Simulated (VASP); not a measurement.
# ZnO (P6_3mc) in VASP: notebook

ZnO is run at these levels: r2SCAN; tasks: single point.

Program: VASP 6.6.1. These are calculated values, not measurements. Logs are shortened: lines on timing, memory, paths and dates and some standing lists are left out, and cuts for length are marked.

## (1) The cell of the first run

Symmetry: P6_3mc, No. 186, hexagonal system. Conventional cell: a = 3.184 Å, b = 3.184 Å, c = 5.128 Å, α = 90.00°, β = 90.00°, γ = 120.00°. Zn (site symmetry 3m) has 4 O at 1.94 to 1.95 Å within 2.6 Å. Within 2.6 Å of O (site symmetry 3m) lie 4 Zn at 1.94 to 1.95 Å.

## (2) Single point, r2SCAN

The input, POSCAR:

```
ZnO
1.0
    3.1842439176      0.0000000000      0.0000000000
   -1.5921219588      2.7576361245      0.0000000000
    0.0000000000      0.0000000000      5.1276088865
Zn O
2 2
Direct
    0.6666666667      0.3333333333      0.5003397240
    0.3333333333      0.6666666667      0.0003397240
    0.6666666667      0.3333333333      0.8799702760
    0.3333333333      0.6666666667      0.3799702760
```

The input, INCAR.step1:

```
SYSTEM = ZnO
PREC = Accurate
ENCUT = 1480
ISMEAR = 0
SIGMA = 0.02
LREAL = .FALSE.
LASPH = .TRUE.
NELM = 120
NBANDS = 26
GGA = PE
ALGO = Normal
EDIFF = 1E-5
LWAVE = .TRUE.
LCHARG = .FALSE.
GGA_COMPAT = .FALSE.
```

The input, INCAR.step2:

```
SYSTEM = ZnO
PREC = Accurate
ENCUT = 1480
EDIFF = 1E-6
ISMEAR = 0
SIGMA = 0.02
LREAL = .FALSE.
LASPH = .TRUE.
NELM = 120
ALGO = Normal
ISIF = 2
LWAVE = .FALSE.
LCHARG = .FALSE.
METAGGA = R2SCAN
LMIXTAU = .TRUE.
NBANDS = 26
ISTART = 1
GGA_COMPAT = .FALSE.
```

The input, KPOINTS:

```
Automatic mesh
0
G
  12 12 6
  0 0 0
```

Potentials or basis: VASP PAW PBE potentials, release 64 (Zn, O_h).

Run with:

```console
$ cat potpaw_PBE.64/Zn/POTCAR potpaw_PBE.64/O_h/POTCAR > POTCAR
$ cp INCAR.step1 INCAR
$ mpirun -np 1 vasp_std > vasp.out
$ cp INCAR.step2 INCAR
$ mpirun -np 1 vasp_std > vasp.out
```

OUTCAR:

```text
SYSTEM = ZnO
   PREC = Accurate
   ENCUT = 1480
   EDIFF = 1E-6
   ISMEAR = 0
   LREAL = .FALSE.
   LASPH = .TRUE.
   NELM = 120
   ISIF = 2
   METAGGA = R2SCAN
   ISTART = 1

 ion  position               nearest neighbor table
   1  0.667  0.333  0.500-   4 1.94   4 1.94   4 1.94   3 1.95
   2  0.333  0.667  0.000-   3 1.94   3 1.94   3 1.94   4 1.95
   3  0.667  0.333  0.880-   2 1.94   2 1.94   2 1.94   1 1.95
   4  0.333  0.667  0.380-   1 1.94   1 1.94   1 1.94   2 1.95

  LATTYP: Found a hexagonal cell.
 ALAT       =     3.1842439176
 C/A-ratio  =     1.6103065654

  Lattice vectors:

 A1 = (   3.1842439176,   0.0000000000,   0.0000000000)
 A2 = (  -1.5921219588,   2.7576361245,   0.0000000000)
 A3 = (   0.0000000000,   0.0000000000,   5.1276088865)

Analysis of symmetry for initial positions (statically):
=====================================================================
 Subroutine PRICEL returns:
 Original cell was already a primitive cell.

 Routine SETGRP: Setting up the symmetry group for a
 hexagonal supercell.

 Subroutine GETGRP returns: Found 12 space group operations
 (whereof  6 operations were pure point group operations)
 out of a pool of 24 trial point group operations.

The static configuration has the point symmetry C_3v.
 The point group associated with its full space group is C_6v.

Analysis of symmetry for dynamics (positions and initial velocities):
=====================================================================
 Subroutine PRICEL returns:
 Original cell was already a primitive cell.

 Routine SETGRP: Setting up the symmetry group for a
 hexagonal supercell.

 Subroutine GETGRP returns: Found 12 space group operations
 (whereof  6 operations were pure point group operations)
 out of a pool of 24 trial point group operations.

The dynamic configuration has the point symmetry C_3v.
 The point group associated with its full space group is C_6v.

 Subroutine INISYM returns: Found 12 space group operations
 (whereof  6 operations are pure point group operations),
 and found     1 'primitive' translations

----------------------------------------------------------------------------------------

                                     Primitive cell

  volume of cell :      45.0255

  direct lattice vectors                    reciprocal lattice vectors
     3.184243918  0.000000000  0.000000000     0.314046294  0.181314712  0.000000000
    -1.592121959  2.757636124  0.000000000     0.000000000  0.362629424  0.000000000
     0.000000000  0.000000000  5.127608887     0.000000000  0.000000000  0.195022675

  length of vectors
     3.184243918  3.184243918  5.127608887     0.362629424  0.362629424  0.195022675

  position of ions in fractional coordinates (direct lattice)
     0.666666667  0.333333333  0.500339724
     0.333333333  0.666666667  0.000339724
     0.666666667  0.333333333  0.879970276
     0.333333333  0.666666667  0.379970276

  ion indices of the primitive-cell ions
   primitive index   ion index
                 1           1
                 2           2
                 3           3
                 4           4

----------------------------------------------------------------------------------------

 KPOINTS: Automatic mesh

Automatic generation of k-mesh.
 Grid dimensions read from file:
 generate k-points for:   12   12    6

 Generating k-lattice:

  Cartesian coordinates                     Fractional coordinates (reciprocal lattice)
     0.026170524  0.015109559  0.000000000     0.083333333 -0.000000000  0.000000000
     0.000000000  0.030219119  0.000000000     0.000000000  0.083333333  0.000000000
     0.000000000  0.000000000  0.032503779     0.000000000  0.000000000  0.166666667

  Length of vectors
     0.030219119  0.030219119  0.032503779

  Shift w.r.t. Gamma in fractional coordinates (k-lattice)
     0.000000000  0.000000000  0.000000000

 Subroutine IBZKPT returns following result:
 ===========================================

 Found     76 irreducible k-points:

 Following reciprocal coordinates:
            Coordinates               Weight
  0.000000  0.000000  0.000000      1.000000
  0.083333  0.000000  0.000000      6.000000
  0.166667 -0.000000  0.000000      6.000000
  0.250000 -0.000000  0.000000      6.000000
  0.333333 -0.000000  0.000000      6.000000
  0.416667 -0.000000  0.000000      6.000000
[... 16 lines left out ...]
  0.250000 -0.000000  0.166667     12.000000
  0.333333 -0.000000  0.166667     12.000000
 [... further k-points ...]
   k-points           NKPTS =     76   k-points in BZ     NKDIM =     76   number of bands    NBANDS=     26
   number of dos      NEDOS =    301   number of ions     NIONS =      4
   total plane-waves  NPLWV = 102400
   dimension x,y,z NGX =    40 NGY =   40 NGZ =   64
   dimension x,y,z NGXF=    80 NGYF=   80 NGZF=  128
   ions per type =               2   2
   NGX,Y,Z   is equivalent  to a cutoff of  20.88, 20.88, 20.75 a.u.
   NGXF,Y,Z  is equivalent  to a cutoff of  41.77, 41.77, 41.50 a.u.
 SYSTEM =  ZnO
   PREC   = accura    normal or accurate (medium, high low for compatibility)
   ISTART =      1    job   : 0-new  1-cont  2-samecut
   ICHARG =      0    charge: 1-file 2-atom 10-const
   ISPIN  =      1    spin polarized calculation?
   LNONCOLLINEAR =      F non collinear calculations
   LSORBIT =      F    spin-orbit coupling
   LASPH  =      T    aspherical Exc in radial PAW
   ENCUT  = 1480.0 eV 108.78 Ry   10.43 a.u.   9.99  9.99 16.08*2*pi/ulx,y,z
   NELM   =    120;   NELMIN=  2; NELMDL=  0     # of ELM steps
   EDIFF  = 0.1E-05   stopping-criterion for ELM
   LREAL  =      F    real-space projection
   EDIFFG = 0.1E-04   stopping-criterion for IOM
   NSW    =      0    number of steps for IOM
   IBRION =     -1    ionic relax: 0-MD 1-quasi-New 2-CG
   NFREE  =      0    steps in history (QN), initial steepest desc. (CG)
   ISIF   =      2    stress and relaxation
   ISYM   =      2    0-nonsym 1-usesym 2-fastsym
   POTIM  = 0.5000    time-step for ionic-motion
   TEBEG  =    0.0;   TEEND  =   0.0 temperature during run
   PSTRESS=    0.0 pullay stress
   NELECT =      36.0000    total number of electrons
   NUPDOWN=      -1.0000    fix difference up-down
   EMIN   =  10.00;   EMAX   =-10.00  energy-range for DOS
   EFERMI =   0.00;   METHOD = LEGACY
   ISMEAR =     0;   SIGMA  =   0.02  broadening in eV -4-tet -1-fermi 0-gaus
   EFERMI_NEDOS =   21; number of points for ismear=-14 and -15
   IALGO  =     38    algorithm
   IMIX   =      4    mixing-type and parameters
     AMIX     =   0.40;   BMIX     =  1.00
     AMIX_MAG =   1.60;   BMIX_MAG =  1.00
  volume/ion in A,a.u.               =      11.26        75.96
  Fermi-wavevector in a.u.,A,eV,Ry     =   1.519461  2.871365 31.412617  2.308762
  Thomas-Fermi vector in A             =   2.628444
   LORBIT       =      0    0 simple, 1 ext, 2 COOP (PROOUT), +10 PAW based schemes
   METAGGA = R2SCAN    functional components
   LHFCALC =     F    Hartree Fock is set to
   AEXX    =    0.0000 exact exchange contribution
   IVDW    =     0    specifies the selected vdW correction
   LEPSILON=     F    determine dielectric tensor
   LRPA    =     F    only Hartree local field effects (RPA)
 non-spin polarized calculation
 Gauss-broadening in eV      SIGMA  =   0.02
  energy-cutoff  :     1480.00
  volume of cell :       45.03
 maximum number of plane-waves:      5856
 NGX is ok and might be reduce to    40

 number of electron      35.9999999 magnetization

 Free energy of the ion-electron system (eV)
  ---------------------------------------------------
  ext. energy  EPLUGINS =         0.00000000
  ---------------------------------------------------
  free energy    TOTEN  =       -36.27925591 eV

  energy without entropy =      -36.27925591  energy(sigma->0) =      -36.27925591

 E-fermi :   1.9047     XC(G=0): -11.9932

 val. band max:        1.7156780392   @ k =   0.0000   0.0000   0.0000
 cond. band min:       3.0251296185   @ k =   0.0000   0.0000   0.0000
 fundamental gap:      1.3094515793
 Fermi energy:         1.9046800678

 k-point     1 :       0.0000    0.0000    0.0000
  band No.  band energies     occupation
      1     -17.8447      2.00000
      2     -17.0746      2.00000
      3      -4.4387      2.00000
      4      -4.4023      2.00000
      5      -4.4023      2.00000
      6      -4.3386      2.00000
[... 18 lines left out ...]
     25      17.1785      0.00000
     26      17.1785      0.00000

 k-point     2 :       0.0833    0.0000    0.0000
  band No.  band energies     occupation
      1     -17.8037      2.00000
      2     -17.0562      2.00000
      3      -4.4582      2.00000
      4      -4.3768      2.00000
      5      -4.3744      2.00000
      6      -4.3102      2.00000
[... 18 lines left out ...]
     25      17.1204      0.00000
     26      17.2911      0.00000

 k-point     3 :       0.1667   -0.0000    0.0000
  band No.  band energies     occupation
      1     -17.6884      2.00000
      2     -17.0074      2.00000
      3      -4.5775      2.00000
      4      -4.3091      2.00000
      5      -4.2852      2.00000
      6      -4.2367      2.00000
[... 18 lines left out ...]
     25      16.9369      0.00000
     26      17.3862      0.00000

 k-point     4 :       0.2500   -0.0000    0.0000
  band No.  band energies     occupation
      1     -17.5211      2.00000
      2     -16.9457      2.00000
      3      -4.6992      2.00000
      4      -4.3173      2.00000
      5      -4.2242      2.00000
      6      -4.1069      2.00000
[... 18 lines left out ...]
     25      16.2845      0.00000
     26      17.1759      0.00000
[... 496 lines left out ...]
      1     -17.6442      2.00000
      2     -17.0543      2.00000
      3      -4.6128      2.00000
      4      -4.4400      2.00000
      5      -4.2975      2.00000
      6      -4.2461      2.00000
[... 18 lines left out ...]
     25      16.0589      0.00000
     26      17.1220      0.00000

 k-point    23 :       0.2500   -0.0000    0.1667
  band No.  band energies     occupation
      1     -17.4828      2.00000
      2     -16.9842      2.00000
      3      -4.7327      2.00000
      4      -4.4461      2.00000
      5      -4.2079      2.00000
      6      -4.1265      2.00000
[... 18 lines left out ...]
     25      16.2772      0.00000
     26      17.0326      0.00000

 k-point    24 :       0.3333   -0.0000    0.1667
  band No.  band energies     occupation
      1     -17.3063      2.00000
      2     -16.9234      2.00000
      3      -4.7956      2.00000
      4      -4.4874      2.00000
      5      -4.1297      2.00000
      6      -3.9835      2.00000
[... 18 lines left out ...]
     25      16.2911      0.00000
     26      17.0385      0.00000

 [... further k-points ...]

------------------------ aborting loop because EDIFF is reached ----------------------------------------

  FORCE on cell =-STRESS in cart. coord.  units (eV):
  Direction    XX          YY          ZZ          XY          YZ          ZX
  --------------------------------------------------------------------------------------
  -------------------------------------------------------------------------------------
  Total        2.5029096      2.5029096      2.5026632      0.0000000     -0.0000000      0.0000000
  in kB       89.0630510     89.0630510     89.0542824      0.0000000     -0.0000000      0.0000000
  external PRESSURE =      89.0601282 kB  Pullay stress =       0.0000000 kB

 VOLUME and BASIS-vectors are now :
 -----------------------------------------------------------------------------
  energy-cutoff  :     1480.00
  volume of cell :       45.03
      direct lattice vectors                 reciprocal lattice vectors
     3.184243918  0.000000000  0.000000000     0.314046294  0.181314712  0.000000000
    -1.592121959  2.757636124  0.000000000     0.000000000  0.362629424  0.000000000
     0.000000000  0.000000000  5.127608887     0.000000000  0.000000000  0.195022675

 POSITION                                       TOTAL-FORCE (eV/Angst)
 -----------------------------------------------------------------------------------
      1.59212      0.91921      2.56555        -0.000000      0.000000      0.000230
     -0.00000      1.83842      0.00174         0.000000     -0.000000      0.000230
      1.59212      0.91921      4.51214        -0.000000      0.000000     -0.000230
     -0.00000      1.83842      1.94834         0.000000     -0.000000     -0.000230
 -----------------------------------------------------------------------------------
    total drift:                               -0.000000      0.000000      0.008463

  FREE ENERGIE OF THE ION-ELECTRON SYSTEM (eV)
  ---------------------------------------------------
  free  energy   TOTEN  =       -36.2792559107 eV

  energy  without entropy=      -36.2792559107  energy(sigma->0) =      -36.27925591
```

Run time: 15 min. Hardware: 1 thread of Intel Xeon 6975P-C (Granite Rapids), shared host; peak memory 0.61 GiB.

Results:

```yaml
Free_energy: -36.2793 eV
Pressure: 8.9 GPa
Band_gap_on_the_k_mesh: 1.31 eV
```

Caveat: the cell stands under pressure; the PAW data sets were made with another functional, which shifts forces and pressure a little.

## (3) Single point, r2SCAN

This run uses another cell than the first one, of 11.85 Å³/atom.

The input, POSCAR:

```
ZnO
1.0
    3.2373510235      0.0000000000      0.0000000000
   -1.6186755117      2.8036282273      0.0000000000
    0.0000000000      0.0000000000      5.2220613000
Zn O
2 2
Direct
    0.6666666700      0.3333333300      0.5005917000
    0.3333333300      0.6666666700      0.0005917000
    0.6666666700      0.3333333300      0.8797183000
    0.3333333300      0.6666666700      0.3797183000
```

The input, INCAR.step1:

```
PREC = Accurate
ENCUT = 520
ISMEAR = 0
SIGMA = 0.1
LREAL = False
LASPH = True
NELM = 100
NBANDS = 26
GGA = PE
ALGO = Normal
EDIFF = 1E-4
LWAVE = True
LCHARG = False
```

The input, INCAR.step2:

```
PREC = Accurate
ENCUT = 520
EDIFF = 1E-7
ISMEAR = 0
SIGMA = 0.1
LREAL = False
LASPH = True
NELM = 100
ALGO = Normal
ISIF = 2
LWAVE = False
LCHARG = False
METAGGA = R2SCAN
LMIXTAU = True
NBANDS = 26
ISTART = 1
```

The input, KPOINTS:

```
Automatic mesh
0
Gamma
  6 6 4
```

Potentials or basis: VASP PAW PBE potentials, release 64 (Zn, O).

Run with:

```console
$ cat potpaw_PBE.64/Zn/POTCAR potpaw_PBE.64/O/POTCAR > POTCAR
$ cp INCAR.step1 INCAR
$ mpirun -np 1 vasp_std > vasp.out
$ cp INCAR.step2 INCAR
$ mpirun -np 1 vasp_std > vasp.out
```

Run time: 67 s. Hardware: 1 thread of AMD EPYC 9R45 (Zen 5), shared host; peak memory 0.15 GiB.

The run converged. Its results:

- Free energy: -36.3163 eV
- Pressure: 0.5 GPa
- Largest force: 0.019 eV/Å
- Band gap on the k mesh: 1.23 eV

Forces on the atoms (eV/Å):
```
Zn   0.000  0.000 -0.019
Zn   0.000  0.000 -0.019
O    0.000  0.000  0.019
O    0.000  0.000  0.019
```

Levels at points of the mesh, in eV from the valence-band top:
| k point | band 15 | band 16 | band 17 | band 18 | band 19 | band 20 | band 21 | band 22 |
| --- | --- | --- | --- | --- | --- | --- | --- | --- |
| (0.00, 0.00, 0.00) | -0.81 | -0.09 | 0.00 | 0.00 | 1.23 | 5.87 | 8.81 | 13.72 |
| (0.50, 0.00, 0.00) | -2.86 | -2.32 | -1.31 | -0.86 | 6.42 | 7.36 | 8.06 | 9.31 |
| (0.00, 0.00, 0.50) | -0.40 | -0.40 | -0.40 | -0.40 | 3.93 | 3.93 | 10.81 | 10.81 |
| (0.50, 0.00, 0.50) | -1.54 | -1.54 | -1.41 | -1.41 | 6.24 | 6.24 | 9.16 | 9.16 |

Caveat: the PAW data sets were made with another functional, which shifts forces and pressure a little.
